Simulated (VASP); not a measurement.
Set up this calculation in VASP 6.6.1, as the native input.

```
Task                   : single point
Functional             : PBE
Dispersion             : D3(BJ)
Potentials or basis    : VASP PAW PBE potentials, release 64 (Mg, O)
Cutoff                 : 520 eV
k mesh                 : 9 × 9 × 1
Occupations            : gaussian, width 0.05 eV
Spin                   : no spin polarisation
Dipole correction      : yes
Further INCAR settings : ALGO = Normal; EDIFF = 1e-06; NBANDS = 16; NELMDL = -8
```

The structure of MgO lies in POSCAR:

```
MgO
1.0
    3.2945171183      0.0000000000      0.0000000000
   -1.6472585592      2.8531355176      0.0000000000
    0.0000000000      0.0000000000     17.5000000000
Mg O
2 2
Direct
    0.3333333333      0.6666666667      0.2571428571
    1.2222222222     -0.2222222222      0.5028571429
    0.6666666667      0.3333333333      0.2571428571
    0.8888888889      0.1111111111      0.5028571429
```

This cell differs from its parent crystal: layers slid over each other.

One way to write it, as run:

INCAR

```
ALGO     = Normal         # electronic algorithm
DIPOL    = 0.5 0.5 0.380
EDIFF    = 1E-6           # SCF threshold, eV
ENCUT    = 520            # plane-wave cutoff, eV
GGA      = PE             # functional
GGA_COMPAT= False        
IDIPOL   = 3            
ISIF     = 2              # what is computed and relaxed
ISMEAR   = 0              # smearing method
IVDW     = 12             # dispersion correction
LASPH    = True           # aspherical terms in the spheres
LCHARG   = True           # write CHGCAR
LDIPOL   = True         
LELF     = True           # ELF
LREAL    = False          # projectors in reciprocal space
LVACPOTAV= True         
LVHAR    = True         
LWAVE    = False          # write WAVECAR
NBANDS   = 16             # bands
NELM     = 120            # most SCF steps
NELMDL   = -8           
PREC     = Accurate       # precision mode
SIGMA    = 0.05           # smearing width, eV
```

KPOINTS

```
k-points
0
Gamma
  9 9 1
```

Potentials or basis: VASP PAW PBE potentials, release 64 (Mg, O).

The run is started by

```console
$ cat potpaw_PBE.64/Mg/POTCAR potpaw_PBE.64/O/POTCAR > POTCAR
$ mpirun -np 1 vasp_std > vasp.out
```

Results of the run:

```json
{"Largest force": "0.062 eV/Å", "Band gap on the k mesh": "2.98 eV (least direct gap 3.34 eV)", "Dispersion energy per atom": "-0.102 eV"}
```

Caveat: the cell differs from its parent crystal (layers slid over each other).

Wall time 110 s on 1 thread of Intel Xeon 8481C, with other jobs on the host, peak memory 0.34 GiB.
